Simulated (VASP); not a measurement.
# Na (Im-3m) in VASP: further runs, part 2 of 3

VASP 6.6.1. The steps go on from the part before.

## Step 3: Single point, r2SCAN

This run uses another cell than the first one, of 37.38 Å³/atom.

Input file POSCAR:

```
Na
1.0
   -2.1063836290      2.1063836290      2.1063836290
    2.1063836290     -2.1063836290      2.1063836290
    2.1063836290      2.1063836290     -2.1063836290
Na
1
Direct
    0.0000000000      0.0000000000      0.0000000000
```

Input file INCAR.step1:

```
SYSTEM = Na
PREC     = Accurate       ! precision mode
ENCUT    = 520            ! plane-wave cutoff, eV
ISMEAR   = 0              ! smearing method
SIGMA    = 0.1            ! smearing width, eV
LREAL    = .FALSE.        ! projectors in reciprocal space
LASPH    = .TRUE.         ! aspherical terms in the spheres
NELM     = 60             ! most SCF steps
NBANDS   = 10             ! bands
GGA      = PE             ! functional
ALGO     = Normal         ! electronic algorithm
EDIFF    = 1E-4           ! SCF threshold, eV
LWAVE    = .TRUE.         ! write WAVECAR
LCHARG   = .FALSE.        ! write CHGCAR
```

Input file INCAR.step2:

```
SYSTEM = Na
PREC     = Accurate       ! precision mode
ENCUT    = 520            ! plane-wave cutoff, eV
EDIFF    = 1E-6           ! SCF threshold, eV
ISMEAR   = 0              ! smearing method
SIGMA    = 0.1            ! smearing width, eV
LREAL    = .FALSE.        ! projectors in reciprocal space
LASPH    = .TRUE.         ! aspherical terms in the spheres
NELM     = 60             ! most SCF steps
ALGO     = Normal         ! electronic algorithm
ISIF     = 2              ! what is computed and relaxed
LWAVE    = .FALSE.        ! write WAVECAR
LCHARG   = .FALSE.        ! write CHGCAR
METAGGA  = R2SCAN         ! meta-GGA
LMIXTAU  = .TRUE.       
NBANDS   = 10             ! bands
ISTART   = 1
```

Input file KPOINTS:

```
Automatic mesh
0
G
  8 8 8
  0 0 0
```

Potentials or basis: VASP PAW PBE potentials, release 64 (Na_pv).

Command:

```console
cat potpaw_PBE.64/Na_pv/POTCAR > POTCAR
cp INCAR.step1 INCAR
mpirun -np 1 vasp_std > vasp.out
cp INCAR.step2 INCAR
mpirun -np 1 vasp_std > vasp.out
```

OUTCAR:

```text
SYSTEM = Na
   PREC = Accurate
   ENCUT = 520
   EDIFF = 1E-6
   ISMEAR = 0
   LREAL = .FALSE.
   LASPH = .TRUE.
   NELM = 60
   ISIF = 2
   METAGGA = R2SCAN
   ISTART = 1

 ion  position               nearest neighbor table
   1  0.000  0.000  0.000-

  LATTYP: Found a body centered cubic cell.
 ALAT       =     4.2127672580

  Lattice vectors:

 A1 = (  -2.1063836290,   2.1063836290,   2.1063836290)
 A2 = (   2.1063836290,  -2.1063836290,   2.1063836290)
 A3 = (   2.1063836290,   2.1063836290,  -2.1063836290)

Analysis of symmetry for initial positions (statically):
=====================================================================
 Subroutine PRICEL returns:
 Original cell was already a primitive cell.

 Routine SETGRP: Setting up the symmetry group for a
 body centered cubic supercell.

 Subroutine GETGRP returns: Found 48 space group operations
 (whereof 48 operations were pure point group operations)
 out of a pool of 48 trial point group operations.

The static configuration has the point symmetry O_h .

Analysis of symmetry for dynamics (positions and initial velocities):
=====================================================================
 Subroutine PRICEL returns:
 Original cell was already a primitive cell.

 Routine SETGRP: Setting up the symmetry group for a
 body centered cubic supercell.

 Subroutine GETGRP returns: Found 48 space group operations
 (whereof 48 operations were pure point group operations)
 out of a pool of 48 trial point group operations.

The dynamic configuration has the point symmetry O_h .

 Subroutine INISYM returns: Found 48 space group operations
 (whereof 48 operations are pure point group operations),
 and found     1 'primitive' translations

----------------------------------------------------------------------------------------

                                     Primitive cell

  volume of cell :      37.3828

  direct lattice vectors                    reciprocal lattice vectors
    -2.106383629  2.106383629  2.106383629     0.000000000  0.237373664  0.237373664
     2.106383629 -2.106383629  2.106383629     0.237373664  0.000000000  0.237373664
     2.106383629  2.106383629 -2.106383629     0.237373664  0.237373664  0.000000000

  length of vectors
     3.648363466  3.648363466  3.648363466     0.335697055  0.335697055  0.335697055

  position of ions in fractional coordinates (direct lattice)
     0.000000000  0.000000000  0.000000000

  ion indices of the primitive-cell ions
   primitive index   ion index
                 1           1

----------------------------------------------------------------------------------------

 KPOINTS: Automatic mesh

Automatic generation of k-mesh.
 Grid dimensions read from file:
 generate k-points for:    8    8    8

 Generating k-lattice:

  Cartesian coordinates                     Fractional coordinates (reciprocal lattice)
     0.000000000  0.029671708  0.029671708     0.125000000  0.000000000  0.000000000
     0.029671708  0.000000000  0.029671708     0.000000000  0.125000000  0.000000000
     0.029671708  0.029671708  0.000000000     0.000000000  0.000000000  0.125000000

  Length of vectors
     0.041962132  0.041962132  0.041962132

  Shift w.r.t. Gamma in fractional coordinates (k-lattice)
     0.000000000  0.000000000  0.000000000

 Subroutine IBZKPT returns following result:
 ===========================================

 Found     29 irreducible k-points:

 Following reciprocal coordinates:
            Coordinates               Weight
  0.000000  0.000000  0.000000      1.000000
  0.125000  0.000000  0.000000     12.000000
  0.250000  0.000000  0.000000     12.000000
  0.375000  0.000000  0.000000     12.000000
  0.500000  0.000000  0.000000      6.000000
  0.125000  0.125000  0.000000     24.000000
[... 16 lines left out ...]
 -0.250000  0.250000  0.250000      6.000000
 -0.375000  0.375000  0.250000     24.000000
 [... further k-points ...]
   k-points           NKPTS =     29   k-points in BZ     NKDIM =     29   number of bands    NBANDS=     10
   number of dos      NEDOS =    301   number of ions     NIONS =      1
   total plane-waves  NPLWV =  21952
   dimension x,y,z NGX =    28 NGY =   28 NGZ =   28
   dimension x,y,z NGXF=    56 NGYF=   56 NGZF=   56
   ions per type =               1
   NGX,Y,Z   is equivalent  to a cutoff of  12.76, 12.76, 12.76 a.u.
   NGXF,Y,Z  is equivalent  to a cutoff of  25.52, 25.52, 25.52 a.u.
 SYSTEM =  Na
   PREC   = accura    normal or accurate (medium, high low for compatibility)
   ISTART =      1    job   : 0-new  1-cont  2-samecut
   ICHARG =      0    charge: 1-file 2-atom 10-const
   ISPIN  =      1    spin polarized calculation?
   LNONCOLLINEAR =      F non collinear calculations
   LSORBIT =      F    spin-orbit coupling
   LASPH  =      T    aspherical Exc in radial PAW
   ENCUT  =  520.0 eV  38.22 Ry    6.18 a.u.   6.78  6.78  6.78*2*pi/ulx,y,z
   NELM   =     60;   NELMIN=  2; NELMDL=  0     # of ELM steps
   EDIFF  = 0.1E-05   stopping-criterion for ELM
   LREAL  =      F    real-space projection
   EDIFFG = 0.1E-04   stopping-criterion for IOM
   NSW    =      0    number of steps for IOM
   IBRION =     -1    ionic relax: 0-MD 1-quasi-New 2-CG
   NFREE  =      0    steps in history (QN), initial steepest desc. (CG)
   ISIF   =      2    stress and relaxation
   ISYM   =      2    0-nonsym 1-usesym 2-fastsym
   POTIM  = 0.5000    time-step for ionic-motion
   TEBEG  =    0.0;   TEEND  =   0.0 temperature during run
   PSTRESS=    0.0 pullay stress
   NELECT =       7.0000    total number of electrons
   NUPDOWN=      -1.0000    fix difference up-down
   EMIN   =  10.00;   EMAX   =-10.00  energy-range for DOS
   EFERMI =   0.00;   METHOD = LEGACY
   ISMEAR =     0;   SIGMA  =   0.10  broadening in eV -4-tet -1-fermi 0-gaus
   EFERMI_NEDOS =   21; number of points for ismear=-14 and -15
   IALGO  =     38    algorithm
   IMIX   =      4    mixing-type and parameters
     AMIX     =   0.40;   BMIX     =  1.00
     AMIX_MAG =   1.60;   BMIX_MAG =  1.00
  volume/ion in A,a.u.               =      37.38       252.27
  Fermi-wavevector in a.u.,A,eV,Ry     =   0.936591  1.769901 11.935071  0.877203
  Thomas-Fermi vector in A             =   2.063616
   LORBIT       =      0    0 simple, 1 ext, 2 COOP (PROOUT), +10 PAW based schemes
   METAGGA = R2SCAN    functional components
   LHFCALC =     F    Hartree Fock is set to
   AEXX    =    0.0000 exact exchange contribution
   IVDW    =     0    specifies the selected vdW correction
   LEPSILON=     F    determine dielectric tensor
   LRPA    =     F    only Hartree local field effects (RPA)
 non-spin polarized calculation
 Gauss-broadening in eV      SIGMA  =   0.10
  energy-cutoff  :      520.00
  volume of cell :       37.38
 maximum number of plane-waves:      1048
   NGX = 13   NGY = 13   NGZ = 13

 number of electron       7.0000008 magnetization

 Free energy of the ion-electron system (eV)
  ---------------------------------------------------
  ext. energy  EPLUGINS =         0.00000000
  ---------------------------------------------------
  free energy    TOTEN  =        -3.54512815 eV

  energy without entropy =       -3.54155186  energy(sigma->0) =       -3.54334000

 E-fermi :   0.4221     XC(G=0):  -6.8953

 val. band max:        0.2465371921   @ k =   0.2500   0.2500   0.0000
 cond. band min:       0.5079724150   @ k =   0.3750   0.1250   0.0000
 fundamental gap:      0.2614352229
 Fermi energy:         0.4221040724

 k-point     1 :       0.0000    0.0000    0.0000
  band No.  band energies     occupation
      1     -25.6941      2.00000
      2     -25.6941      2.00000
      3     -25.6938      2.00000
      4      -3.1473      2.00000
      5      12.6869      0.00000
      6      12.6874      0.00000
      7      12.6874      0.00000
      8      13.8946      0.00000
      9      13.8946      0.00000
     10      14.5050      0.00000
[... 287 lines left out ...]
 k-point    24 :      -0.3750    0.3750    0.2500
  band No.  band energies     occupation
      1     -25.7202      2.00000
      2     -25.7106      2.00000
      3     -25.7070      2.00000
      4       0.5246      0.14715
      5       4.8328      0.00000
      6       6.8116      0.00000
      7       7.5049      0.00000
      8       9.8606      0.00000
      9      13.9272      0.00000
     10      14.9216      0.00000

 [... further k-points ...]

------------------------ aborting loop because EDIFF is reached ----------------------------------------

  FORCE on cell =-STRESS in cart. coord.  units (eV):
  Direction    XX          YY          ZZ          XY          YZ          ZX
  --------------------------------------------------------------------------------------
  -------------------------------------------------------------------------------------
  Total        0.0399800      0.0399800      0.0399800      0.0000000     -0.0000000      0.0000000
  in kB        1.7134895      1.7134895      1.7134895      0.0000000     -0.0000000      0.0000000
  external PRESSURE =       1.7134895 kB  Pullay stress =       0.0000000 kB

 VOLUME and BASIS-vectors are now :
 -----------------------------------------------------------------------------
  energy-cutoff  :      520.00
  volume of cell :       37.38
      direct lattice vectors                 reciprocal lattice vectors
    -2.106383629  2.106383629  2.106383629     0.000000000  0.237373664  0.237373664
     2.106383629 -2.106383629  2.106383629     0.237373664  0.000000000  0.237373664
     2.106383629  2.106383629 -2.106383629     0.237373664  0.237373664  0.000000000

 POSITION                                       TOTAL-FORCE (eV/Angst)
 -----------------------------------------------------------------------------------
      0.00000      0.00000      0.00000         0.000000      0.000000     -0.000000
 -----------------------------------------------------------------------------------
    total drift:                                0.000000     -0.000000      0.000000

  FREE ENERGIE OF THE ION-ELECTRON SYSTEM (eV)
  ---------------------------------------------------
  free  energy   TOTEN  =        -3.5451281535 eV

  energy  without entropy=       -3.5415518552  energy(sigma->0) =       -3.54334000
```

It took 25 s on 1 thread of AMD EPYC 9R45 (Zen 5), shared host; peak memory 0.12 GiB.

Results:

* Free energy: -3.5451 eV
* Pressure: 0.2 GPa
* Band gap on the k mesh: zero (an odd number of electrons rules out a gap without spin polarisation)

Caveat: the PAW data sets were made with another functional, which shifts forces and pressure a little.

## Step 4: Single point, r2SCAN

This run uses another cell than the first one, of 37.38 Å³/atom.

POSCAR is that of step 3.

Input file INCAR.step1:

```
PREC = Accurate
ENCUT = 520
ISMEAR = 0
SIGMA = 0.1
LREAL = False
LASPH = True
NELM = 60
NBANDS = 10
GGA = PE
ALGO = Normal
EDIFF = 1E-4
LWAVE = True
LCHARG = False
```

Input file INCAR.step2:

```
PREC = Accurate
ENCUT = 520
EDIFF = 1E-6
ISMEAR = 0
SIGMA = 0.1
LREAL = False
LASPH = True
NELM = 60
ALGO = Normal
ISIF = 2
LWAVE = False
LCHARG = False
METAGGA = R2SCAN
LMIXTAU = True
NBANDS = 10
ISTART = 1
```

Input file KPOINTS:

```
regular mesh
0
Gamma
  14 14 14
```

Command:

```console
cat potpaw_PBE.64/Na_pv/POTCAR > POTCAR
cp INCAR.step1 INCAR
mpirun -np 1 vasp_std > vasp.out
cp INCAR.step2 INCAR
mpirun -np 1 vasp_std > vasp.out
```

It took 82 s on 1 thread of AMD EPYC 9R45 (Zen 5), shared host; peak memory 0.14 GiB.

Results (log left out):

```
Free energy            : -3.5547 eV
Pressure               : 0.2 GPa
Band gap on the k mesh : zero (an odd number of electrons rules out a gap without spin polarisation)
```

Levels at points of the mesh, in eV from the Fermi level:
```
           k point  band 1  band 2  band 3  band 4  band 5  band 6
(0.00, 0.00, 0.00)  -25.99  -25.99  -25.99   -3.44   12.39   12.39
(0.50, 0.00, 0.00)  -26.03  -26.00  -25.99    0.75    1.45    8.66
(0.50, 0.50, 0.50)  -26.02  -26.02  -26.02    4.71    4.71    5.30
```

Caveat: the PAW data sets were made with another functional, which shifts forces and pressure a little.

## Step 5: Relaxation of cell and atoms, r2SCAN

Input file POSCAR:

```
Na
1.0
   -1.7938690634      1.7938690634      1.7938690634
    1.7938690634     -1.7938690634      1.7938690634
    1.7938690634      1.7938690634     -1.7938690634
Na
1
Direct
    0.0000000000      0.0000000000      0.0000000000
```

Input file INCAR.step1:

```
PREC = Accurate ; ENCUT = 600
ISMEAR = 0 ; SIGMA = 0.1
LREAL = False ; LASPH = True
NELM = 80 ; GGA = PE
ALGO = Normal ; EDIFF = 1E-4
LWAVE = True ; LCHARG = False
```

Input file INCAR.step2:

```
PREC = Accurate ; ENCUT = 600
EDIFF = 1E-6 ; ISMEAR = 0
SIGMA = 0.1 ; LREAL = False
LASPH = True ; NELM = 80
ALGO = Normal ; ISIF = 3
LWAVE = False ; LCHARG = False
METAGGA = R2SCAN ; LMIXTAU = True
IBRION = 2 ; NSW = 80
EDIFFG = -0.05 ; ISTART = 1
```

Input file KPOINTS:

```
Automatic mesh
0
Gamma
  8 8 8
```

Command:

```console
cat potpaw_PBE.64/Na_pv/POTCAR > POTCAR
cp INCAR.step1 INCAR
mpirun -np 1 vasp_std > vasp.out
cp INCAR.step2 INCAR
mpirun -np 1 vasp_std > vasp.out
```

Run time: 1.8 min. Hardware: 1 thread of AMD EPYC 9R45 (Zen 5), shared host; peak memory 0.12 GiB.

Results (log left out):

* Free energy: -3.5414 eV
* Relaxed volume: 38.04 Å³/atom
* Relaxed cell: a = 3.670 Å, b = 3.670 Å, c = 3.670 Å, α = 109.47°, β = 109.47°, γ = 109.47°
* Space group after relaxing (to 0.1 Å): Im-3m (No. 229)
* Energy gained by relaxing: 278.9 meV/atom
* Ionic steps: 5
* Pressure after relaxing: -0.1 GPa
* Band gap on the k mesh: zero (an odd number of electrons rules out a gap without spin polarisation)

The path:
```csv
step,energy change (eV),largest force (eV/Å),pressure (GPa),volume (Å³)
1,0.0000,0.0000,9.21,23.09
2,-0.1852,0.0000,4.06,27.82
3,-0.2709,0.0000,0.87,33.90
4,-0.2782,0.0000,0.32,36.25
5,-0.2789,0.0000,-0.10,38.04
```

Final structure:
```yaml
crystal:
  lattice:
    - [-2.11863, 2.11863, 2.11863]
    - [2.11863, -2.11863, 2.11863]
    - [2.11863, 2.11863, -2.11863]
  atoms:
    - { symbol: Na, position: [0.00000, 0.00000, 0.00000] }
```

Levels at points of the mesh, in eV from the Fermi level:
```
           k point  band 1  band 2  band 3  band 4  band 5  band 6  band 7
(0.00, 0.00, 0.00)  -26.13  -26.13  -26.13   -3.53   12.15   12.15   12.15
(0.50, 0.00, 0.00)  -26.17  -26.14  -26.13    0.62    1.31    8.46    9.77
(0.50, 0.50, 0.50)  -26.16  -26.16  -26.16    4.56    4.56    5.11    5.11
```

Caveat: the volume moved by over 15 % at a fixed basis, so the end points are rough; the PAW data sets were made with another functional, which shifts forces and pressure a little.

(Part 2 of 3 ends here.)

The gap in the log of VASP goes by the Fermi energy; the results here count the filled bands.